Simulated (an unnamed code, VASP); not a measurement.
# Two plane-wave programs on B

```
CELL_PARAMETERS angstrom
3.35162 0.00000 0.00000
-1.67581 2.90258 0.00000
0.00000 0.00000 1.91198
ATOMIC_POSITIONS crystal
B 0.00000 0.00000 0.00000
B 0.33333 0.66667 0.50000
B 0.66667 0.33333 0.50000
```

Alike in both runs: task relaxation of cell and atoms; functional PBE; k mesh 15 × 15 × 22; occupations gaussian, width 0.1 eV; no spin polarisation.

```csv
,VASP,unnamed code
version,VASP 6.6.1,unnamed code
potentials or method,"VASP PAW PBE potentials, release 64 (B), cutoff 600 eV","scalar-relativistic, plane waves, PAW"
valence electrons in the cell,9,9
```

```csv
,VASP,unnamed code,unnamed code less VASP
"gap on the k mesh at the Fermi level, each at its own relaxed structure (eV)",none,none,-
relaxed volume (Å³/atom),8.60,8.62,+0.017
relaxed cell length with the largest relative difference (Å),4.321,4.325,+0.0043
```

A gap of «none» marks a metal or a gap that the smearing closes.

Noted on VASP's run: the volume moved by over 15 %.
